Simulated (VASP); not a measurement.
Wanted: the native input for a VASP 6.6.1 run.

```
Task                   : single point
Functional             : PBE
Potentials or basis    : VASP PAW PBE potentials, release 64 (In_d, O)
Cutoff                 : 520 eV
k mesh                 : 12 × 12 × 2
Occupations            : gaussian, width 0.03 eV
Spin                   : no spin polarisation
Dipole correction      : no
Further INCAR settings : ALGO = Normal; EDIFF = 1e-06; NBANDS = 27
```

The structure of InO lies in POSCAR:

```
InO
1.0
    3.5917583534      0.0000000000      0.0000000000
   -1.7958791767      3.1105539782      0.0000000000
    0.0000000000      0.0000000000     17.1472680000
In O
2 2
Direct
    0.6666666667      0.3333333333      0.5900210000
    0.6666666667      0.3333333333      0.4099790000
    0.0000000000      0.0000000000      0.6398670000
    0.0000000000      0.0000000000      0.3601330000
```

This cell differs from its parent crystal: strain +0.040 along x and y, +0.080 along z.

These files were run (other wordings do the same):

INCAR

```
ALGO = Normal ; EDIFF = 1E-6
ENCUT = 520 ; GGA = PE
ISIF = 2 ; ISMEAR = 0
LASPH = T ; LCHARG = T
LELF = T ; LREAL = F
LVHAR = T ; LWAVE = F
NBANDS = 27 ; NELM = 100
PREC = Accurate ; SIGMA = 0.03
```

KPOINTS

```
k-points
0
Gamma
  12 12 2
```

Potentials or basis: VASP PAW PBE potentials, release 64 (In_d, O).

Run with:

```console
$ cat potpaw_PBE.64/In_d/POTCAR potpaw_PBE.64/O/POTCAR > POTCAR
$ mpirun -np 1 vasp_std > vasp.out
```

Results of the run:

| Property | Result |
| --- | --- |
| Largest force | 1.005 eV/Å |
| Band gap on the k mesh | 0.16 eV (least direct gap 0.73 eV) |

Caveat: the cell differs from its parent crystal (strain +0.040 along x and y, +0.080 along z); there is no dipole correction, which matters where the two faces differ; spin-orbit coupling is left out, which moves the levels of the heavy elements.

Wall time 2.6 min on 1 thread of Intel(R) Xeon(R) 6975P-C (Granite Rapids), on a shared host, peak memory 0.38 GiB.
